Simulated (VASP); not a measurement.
A run of VASP 6.6.1 is set up as follows.

The input INCAR:

```
SYSTEM = CoSi2
  ALGO = Normal
  EDIFF = 1E-6
  ENCUT = 520
  GGA = PE
  ISIF = 2
  ISMEAR = 0
  LASPH = .TRUE.
  LCHARG = .FALSE.
  LREAL = .FALSE.
  LWAVE = .FALSE.
  NBANDS = 16
  NELM = 100
  PREC = Accurate
  SIGMA = 0.15
```

File KPOINTS:

```
k-points
0
G
  18 18 18
  0 0 0
```

File POSCAR:

```
CoSi2
1.0
    0.0000000000      2.9113430611      2.2708475877
    2.9113430611      0.0000000000      2.2708475877
    2.9113430611      2.9113430611      0.0000000000
Co Si
1 2
Direct
    0.0000000000      0.0000000000      0.0000000000
    0.2500000000      0.2500000000      0.2500000000
    0.7500000000      0.7500000000      0.7500000000
```

Potentials or basis: VASP PAW PBE potentials, release 64 (Co, Si).

Command:

```console
$ cat potpaw_PBE.64/Co/POTCAR potpaw_PBE.64/Si/POTCAR > POTCAR
$ mpirun -np 1 vasp_std > vasp.out
```

Problem. Predict the pressure.

Solution. 6.3 GPa.

Problem. Predict the band gap on the k mesh.

Solution. Zero (an odd number of electrons rules out a gap without spin polarisation).

Stress tensor (GPa, compression positive):
```
-9.17  0.00  0.00
 0.00 -9.17  0.00
 0.00  0.00 37.10
```

Caveat: the cell stands under pressure; the run has no spin polarisation. Spin polarisation is off, so any magnetic state and its effect on volume and gap are missing.

Timing: the PBE single point behind this (3 atoms in its input) took 6.5 min on one MPI rank of Intel Xeon Platinum 8375C (Ice Lake). The host was shared with other jobs, which can slow a run.
